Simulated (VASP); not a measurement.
# AlN in VASP: a series of runs

Runs on AlN. Level: PBEsol. Tasks: single point, relaxation of the atoms.

All numbers are computed with VASP 6.6.1; they aren't measurements. Logs are shortened: lines on timing, memory, paths and dates and some standing lists are left out, and cuts for length are marked.

### Step 1. The cell of the first run

The cell holds a slab with vacuum, 12 atoms: a = 3.114 Å, b = 3.114 Å, c = 28.047 Å, α = 90.00°, β = 90.00°, γ = 120.00°.

### Step 2. Single point, PBEsol

File INCAR:

```
SYSTEM = AlN
  PREC = Accurate
  ENCUT = 640
  EDIFF = 1E-6
  ISMEAR = 0
  SIGMA = 0.05
  LREAL = .FALSE.
  LASPH = .TRUE.
  NELM = 300
  ALGO = Normal
  ISIF = 2
  LWAVE = .FALSE.
  LCHARG = .FALSE.
  LDIPOL = .TRUE.
  IDIPOL = 3
  DIPOL = 0.5 0.5 0.500
  GGA = PS
  NBANDS = 36
  GGA_COMPAT = .FALSE.
  NELMDL = -8
  AMIX = 0.1
  BMIX = 1E-4
  AMIX_MAG = 0.4
  BMIX_MAG = 1E-4
  KPAR = 4
```

File KPOINTS:

```
Automatic mesh
0
G
  9 9 1
  0 0 0
```

File POSCAR:

```
AlN
1.0
    3.1136926466      0.0000000000      0.0000000000
   -1.5568463233      2.6965369316      0.0000000000
    0.0000000000      0.0000000000     28.0466650089
N Al
6 6
Direct
    0.3333333333      0.6666666667      0.2674114729
    0.6666666667      0.3333333333      0.3562529901
    0.3333333333      0.6666666667      0.4450945074
    0.6666666667      0.3333333333      0.5339360246
    0.3333333333      0.6666666667      0.6227775418
    0.6666666667      0.3333333333      0.7116190591
    0.6666666667      0.3333333333      0.2883809409
    0.3333333333      0.6666666667      0.3772224582
    0.6666666667      0.3333333333      0.4660639754
    0.3333333333      0.6666666667      0.5549054926
    0.6666666667      0.3333333333      0.6437470099
    0.3333333333      0.6666666667      0.7325885271
```

Potentials or basis: VASP PAW PBE potentials, release 64 (N, Al).

Launch:

```console
$ cat potpaw_PBE.64/N/POTCAR potpaw_PBE.64/Al/POTCAR > POTCAR
$ mpirun -np 4 vasp_std > vasp.out
```

OUTCAR:

```text
SYSTEM = AlN
   PREC = Accurate
   ENCUT = 640
   EDIFF = 1E-6
   ISMEAR = 0
   LREAL = .FALSE.
   LASPH = .TRUE.
   NELM = 300
   ISIF = 2
   GGA = PS
   NELMDL = -8
   AMIX = 0.1
   AMIX_MAG = 0.4

 ion  position               nearest neighbor table
   1  0.333  0.667  0.267-   7 1.89   7 1.89   7 1.89
   2  0.667  0.333  0.356-   8 1.89   8 1.89   8 1.89   7 1.90
   3  0.333  0.667  0.445-   9 1.89   9 1.89   9 1.89   8 1.90
   4  0.667  0.333  0.534-  10 1.89  10 1.89  10 1.89   9 1.90
   5  0.333  0.667  0.623-  11 1.89  11 1.89  11 1.89  10 1.90
   6  0.667  0.333  0.712-  12 1.89  12 1.89  12 1.89  11 1.90
   7  0.667  0.333  0.288-   1 1.89   1 1.89   1 1.89   2 1.90   8 3.07   8 3.07   8 3.07
   8  0.333  0.667  0.377-   2 1.89   2 1.89   2 1.89   3 1.90   9 3.07   9 3.07   9 3.07   7 3.07
                             7 3.07   7 3.07
   9  0.667  0.333  0.466-   3 1.89   3 1.89   3 1.89   4 1.90   8 3.07  10 3.07   8 3.07  10 3.07
                             8 3.07  10 3.07
  10  0.333  0.667  0.555-   4 1.89   4 1.89   4 1.89   5 1.90   9 3.07   9 3.07   9 3.07  11 3.07
                            11 3.07  11 3.07
  11  0.667  0.333  0.644-   5 1.89   5 1.89   5 1.89   6 1.90  12 3.07  12 3.07  12 3.07  10 3.07
                            10 3.07  10 3.07
  12  0.333  0.667  0.733-   6 1.89   6 1.89   6 1.89  11 3.07  11 3.07  11 3.07

  LATTYP: Found a hexagonal cell.
 ALAT       =     3.1136926466
 C/A-ratio  =     9.0075252095

  Lattice vectors:

 A1 = (   3.1136926466,   0.0000000000,   0.0000000000)
 A2 = (  -1.5568463233,   2.6965369316,   0.0000000000)
 A3 = (   0.0000000000,   0.0000000000,  28.0466650089)

Analysis of symmetry for initial positions (statically):
=====================================================================
 Subroutine PRICEL returns:
 Original cell was already a primitive cell.

 Routine SETGRP: Setting up the symmetry group for a
 hexagonal supercell.

 Subroutine GETGRP returns: Found  6 space group operations
 (whereof  6 operations were pure point group operations)
 out of a pool of 24 trial point group operations.

The static configuration has the point symmetry C_3v.

Analysis of symmetry for dynamics (positions and initial velocities):
=====================================================================
 Subroutine PRICEL returns:
 Original cell was already a primitive cell.

 Routine SETGRP: Setting up the symmetry group for a
 hexagonal supercell.

 Subroutine GETGRP returns: Found  6 space group operations
 (whereof  6 operations were pure point group operations)
 out of a pool of 24 trial point group operations.

[... 129 lines left out ...]
  Fermi-wavevector in a.u.,A,eV,Ry     =   0.963461  1.820677 12.629704  0.928257
  Thomas-Fermi vector in A             =   2.093008
   LORBIT       =      0    0 simple, 1 ext, 2 COOP (PROOUT), +10 PAW based schemes
   GGA     = PS    functional components
   LHFCALC =     F    Hartree Fock is set to
   AEXX    =    0.0000 exact exchange contribution
   IVDW    =     0    specifies the selected vdW correction
   LEPSILON=     F    determine dielectric tensor
   LRPA    =     F    only Hartree local field effects (RPA)
 non-spin polarized calculation
 Gauss-broadening in eV      SIGMA  =   0.05
  energy-cutoff  :      640.00
  volume of cell :      235.49
 maximum number of plane-waves:      8725
 NGX is ok and might be reduce to    28

 dipolmoment           0.000000      0.000000      0.023213 electrons x Angstroem

 number of electron      48.0000002 magnetization

 dipolmoment           0.000000      0.000000     -0.145985 electrons x Angstroem

 Free energy of the ion-electron system (eV)
  ---------------------------------------------------
  ext. energy  EPLUGINS =         0.00000000
  ---------------------------------------------------
  free energy    TOTEN  =       -89.78814556 eV

  energy without entropy =      -89.77550347  energy(sigma->0) =      -89.78182451

 E-fermi :   1.3411     XC(G=0):  -6.5861

 val. band max:        1.3383249607   @ k =   0.1111   0.0000   0.0000
 cond. band min:       1.3613795311   @ k =   0.2222   0.2222   0.0000
 fundamental gap:      0.0230545704
 Fermi energy:         1.3410948370

 k-point     1 :       0.0000    0.0000    0.0000
  band No.  band energies     occupation
      1     -16.3356      2.00000
      2     -15.4730      2.00000
      3     -14.7813      2.00000
      4     -14.1171      2.00000
      5     -13.3072      2.00000
      6     -11.7330      2.00000
[... 457 lines left out ...]
     35       8.7966      0.00000
     36       8.9371      0.00000

------------------------ aborting loop because EDIFF is reached ----------------------------------------

 vacuum level on the upper side and lower side of the slab       (xc-potential included)        -1.637         1.491

  FORCE on cell =-STRESS in cart. coord.  units (eV):
  Direction    XX          YY          ZZ          XY          YZ          ZX
  --------------------------------------------------------------------------------------
  -------------------------------------------------------------------------------------
  Total       -1.3176613     -1.3176613      0.1538052      0.0000000     -0.0000000      0.0000000
  in kB       -8.9650150     -8.9650150      1.0464497      0.0000000     -0.0000000      0.0000000
  external PRESSURE =      -5.6278601 kB  Pullay stress =       0.0000000 kB

 VOLUME and BASIS-vectors are now :
 -----------------------------------------------------------------------------
  energy-cutoff  :      640.00
  volume of cell :      235.49
      direct lattice vectors                 reciprocal lattice vectors
     3.113692647  0.000000000  0.000000000     0.321162078  0.185423012  0.000000000
    -1.556846323  2.696536932  0.000000000     0.000000000  0.370846024  0.000000000
     0.000000000  0.000000000 28.046665009     0.000000000  0.000000000  0.035654863

 POSITION                                       TOTAL-FORCE (eV/Angst)
 -----------------------------------------------------------------------------------
     -0.00000      1.79769      7.50000        -0.000000      0.000000      1.761538
      1.55685      0.89885      9.99171         0.000000     -0.000000      0.834525
     -0.00000      1.79769     12.48342        -0.000000     -0.000000      0.683199
      1.55685      0.89885     14.97512         0.000000      0.000000      0.671847
     -0.00000      1.79769     17.46683         0.000000      0.000000      0.643372
      1.55685      0.89885     19.95854        -0.000000      0.000000      0.354171
      1.55685      0.89885      8.08812        -0.000000      0.000000     -2.023421
     -0.00000      1.79769     10.57983        -0.000000      0.000000     -0.783883
      1.55685      0.89885     13.07154        -0.000000      0.000000     -0.687565
     -0.00000      1.79769     15.56325        -0.000000      0.000000     -0.675537
      1.55685      0.89885     18.05496        -0.000000      0.000000     -0.831435
     -0.00000      1.79769     20.54667        -0.000000      0.000000      0.053189
 -----------------------------------------------------------------------------------
    total drift:                               -0.000000     -0.000000      0.001246

  FREE ENERGIE OF THE ION-ELECTRON SYSTEM (eV)
  ---------------------------------------------------
  free  energy   TOTEN  =       -89.7881455552 eV

  energy  without entropy=      -89.7755034743  energy(sigma->0) =      -89.78182451

 vacuum level on the upper side and lower side of the slab         5.680         8.864
```

Wall time 7.3 min (4 MPI ranks of Intel Xeon Platinum 8488C (Sapphire Rapids), shared host); peak memory 0.49 GiB.

What came out:

| Property | Result |
| --- | --- |
| Free energy | -89.7881 eV |
| Largest force | 2.023 eV/Å |
| Band gap on the k mesh | zero (bands 24 and 25 overlap by 0.30 eV) |

Forces in eV/Å, atoms in the order of the input:
```
N    0.000  0.000  1.762
N    0.000  0.000  0.835
N    0.000  0.000  0.683
N    0.000  0.000  0.672
N    0.000  0.000  0.643
N    0.000  0.000  0.354
Al   0.000  0.000 -2.023
Al   0.000  0.000 -0.784
Al   0.000  0.000 -0.688
Al   0.000  0.000 -0.676
Al   0.000  0.000 -0.831
Al   0.000  0.000  0.053
```

Caveat: the PAW data sets were made with another functional, which shifts forces and pressure a little.

### Step 3. Single point, PBEsol

File INCAR:

```
SYSTEM = AlN
PREC = Accurate
ENCUT = 520
EDIFF = 1E-7
ISMEAR = 0
SIGMA = 0.05
LREAL = Auto
LASPH = .True.
NELM = 60
ALGO = Normal
ISIF = 2
LWAVE = .False.
LCHARG = .False.
LDIPOL = .True.
IDIPOL = 3
DIPOL = 0.5 0.5 0.500
GGA = PS
NBANDS = 46
ISYM = 0
```

File KPOINTS:

```
Automatic mesh
0
Gamma
  5 9 1
  0 0 0
```

File POSCAR:

```
AlN
1.0
    6.2273852927      0.0000000000      0.0000000000
   -1.5568463232      2.6965369313      0.0000000000
    0.0000000000      0.0000000000     23.0632484656
N Al
8 8
Direct
    0.1666666667      0.6666666667      0.3251926983
    0.6666666667      0.6666666667      0.3251926983
    0.3333333333      0.3333333333      0.4332307432
    0.8333333333      0.3333333333      0.4332307432
    0.1667076159      0.6668160581      0.5436021228
    0.6667076159      0.6668160581      0.5436021228
    0.3333682722      0.3335497204      0.6505329432
    0.8333682722      0.3335497204      0.6505329432
    0.3333333333      0.3333333333      0.3506931670
    0.8333333333      0.3333333333      0.3506931670
    0.1666666667      0.6666666667      0.4587312119
    0.6666666667      0.6666666667      0.4587312119
    0.3333722438      0.3334972928      0.5645762861
    0.8333722438      0.3334972928      0.5645762861
    0.1666437014      0.6666678319      0.6725767083
    0.6666437014      0.6666678319      0.6725767083
```

Potentials or basis: VASP PAW PBE potentials, release 64 (N, Al).

Launch:

```console
$ cat potpaw_PBE.64/N/POTCAR potpaw_PBE.64/Al/POTCAR > POTCAR
$ mpirun -np 1 vasp_std > vasp.out
```

It took 55 min on 1 thread of Intel Xeon 6975P-C (Granite Rapids), shared host; peak memory 0.58 GiB.

It converged, with:

```yaml
Free_energy: -117.2048 eV
Largest_force: 2.585 eV/Å
Band_gap_on_the_k_mesh: zero (bands 32 and 33 overlap by 0.29 eV)
```

Forces on the atoms (eV/Å):
```
N   -0.001 -0.002  1.987
N   -0.001 -0.002  1.987
N   -0.001  0.000  1.938
N   -0.001  0.000  1.938
N    0.000  0.000 -0.002
N    0.000  0.000 -0.002
N    0.002  0.002 -0.016
N    0.002  0.002 -0.016
Al   0.002  0.001 -2.585
Al   0.002  0.001 -2.585
Al   0.000  0.001 -1.341
Al   0.000  0.001 -1.341
Al   0.000  0.000  0.021
Al   0.000  0.000  0.021
Al  -0.002 -0.002 -0.001
Al  -0.002 -0.002 -0.001
```

Levels at points of the mesh, in eV from the Fermi level:
| k point | band 29 | band 30 | band 31 | band 32 | band 33 | band 34 | band 35 | band 36 |
| --- | --- | --- | --- | --- | --- | --- | --- | --- |
| (0.00, 0.00, 0.00) | -0.66 | -0.54 | -0.15 | 0.11 | 0.11 | 0.71 | 2.17 | 2.57 |

Caveat: the PAW data sets were made with another functional, which shifts forces and pressure a little.

### Step 4. Relaxation of the atoms, PBEsol

File INCAR:

```
SYSTEM = AlN
  PREC = Accurate
  ENCUT = 520
  EDIFF = 1E-6
  ISMEAR = 0
  SIGMA = 0.05
  LREAL = Auto
  LASPH = .TRUE.
  NELM = 80
  ALGO = Normal
  ISIF = 2
  LWAVE = .FALSE.
  LCHARG = .FALSE.
  LDIPOL = .TRUE.
  IDIPOL = 3
  DIPOL = 0.5 0.5 0.500
  GGA = PS
  IBRION = 2
  NSW = 100
  EDIFFG = -0.02
  ISYM = 0
  KPAR = 2
```

File KPOINTS:

```
Automatic mesh
0
G
  5 9 1
  0 0 0
```

File POSCAR:

```
AlN
1.0
    6.2273852928      0.0000000000      0.0000000000
   -1.5568463232      2.6965369313      0.0000000000
    0.0000000000      0.0000000000     23.0632484656
N Al
8 8
Selective dynamics
Direct
    0.1666666667      0.6666666667      0.3251926983  F F F
    0.6666666667      0.6666666667      0.3251926983  F F F
    0.3333333333      0.3333333333      0.4332307432  F F F
    0.8333333333      0.3333333333      0.4332307432  F F F
    0.1666666667      0.6666666667      0.5412687881  T T T
    0.6666666667      0.6666666667      0.5412687881  T T T
    0.3333333333      0.3333333333      0.6493068330  T T T
    0.8333333333      0.3333333333      0.6493068330  T T T
    0.3333333333      0.3333333333      0.3506931670  F F F
    0.8333333333      0.3333333333      0.3506931670  F F F
    0.1666666667      0.6666666667      0.4587312119  F F F
    0.6666666667      0.6666666667      0.4587312119  F F F
    0.3333333333      0.3333333333      0.5667692568  T T T
    0.8333333333      0.3333333333      0.5667692568  T T T
    0.1666666667      0.6666666667      0.6748073017  T T T
    0.6666666667      0.6666666667      0.6748073017  T T T
```

Launch:

```console
$ cat potpaw_PBE.64/N/POTCAR potpaw_PBE.64/Al/POTCAR > POTCAR
$ mpirun -np 2 vasp_std > vasp.out
```

It took 33 min on 2 MPI ranks of Intel Xeon 6975P-C (Granite Rapids), shared host; peak memory 0.63 GiB.

The run converged. Its results:

```
Free energy               : -117.2048 eV
Energy gained by relaxing : 9.6 meV/atom
Ionic steps               : 16
Band gap on the k mesh    : zero (bands 32 and 33 overlap by 0.29 eV)
```

Step by step:
| step | energy change (eV) | largest force on free atoms (eV/Å) | pressure (GPa) |
| --- | --- | --- | --- |
| 1 | 0.0000 | 1.2962 | -0.64 |
| 2 | -0.1378 | 0.3877 | -0.54 |
| 3 | -0.1419 | 0.2832 | -0.57 |
| 4 | -0.1497 | 0.1052 | -0.46 |
| 5 | -0.1505 | 0.1297 | -0.42 |
| 6 | -0.1506 | 0.1252 | -0.43 |
| 7 | -0.1523 | 0.0474 | -0.40 |
| 8 | -0.1524 | 0.0268 | -0.39 |
| 9 | -0.1526 | 0.0204 | -0.38 |
| 10 | -0.1526 | 0.0340 | -0.37 |
| 11 | -0.1527 | 0.0292 | -0.36 |
| 12 | -0.1529 | 0.0307 | -0.34 |
| 13 | -0.1529 | 0.0635 | -0.28 |
| 14 | -0.1530 | 0.0366 | -0.32 |
| 15 | -0.1531 | 0.0267 | -0.31 |
| 16 | -0.1532 | 0.0106 | -0.29 |

Final structure:
```xyz
16
Lattice="6.2274 0.0000 0.0000 -1.5568 2.6965 0.0000 0.0000 0.0000 23.0632" Properties=species:S:1:pos:R:3 pbc="T T T"
N     0.0000    1.7977    7.5000
N     3.1137    1.7977    7.5000
N     1.5568    0.8988    9.9917
N     4.6705    0.8988    9.9917
N     0.0000    1.7980   12.5362
N     3.1137    1.7980   12.5362
N     1.5569    0.8991   15.0012
N     4.6706    0.8991   15.0012
Al    1.5568    0.8988    8.0881
Al    4.6705    0.8988    8.0881
Al    0.0000    1.7977   10.5798
Al    3.1137    1.7977   10.5798
Al    1.5570    0.8992   13.0209
Al    4.6707    0.8992   13.0209
Al   -0.0002    1.7973   15.5115
Al    3.1135    1.7973   15.5115
```

Levels at points of the mesh, in eV from the Fermi level:
```csv
k point,band 30,band 31,band 32,band 33,band 34,band 35
"(0.00, 0.00, 0.00)",-0.54,-0.15,0.11,0.11,0.71,2.17
```

Caveat: the PAW data sets were made with another functional, which shifts forces and pressure a little.

[end of part 1 of 2]

The gap in the log of VASP goes by the Fermi energy; the results here count the filled bands.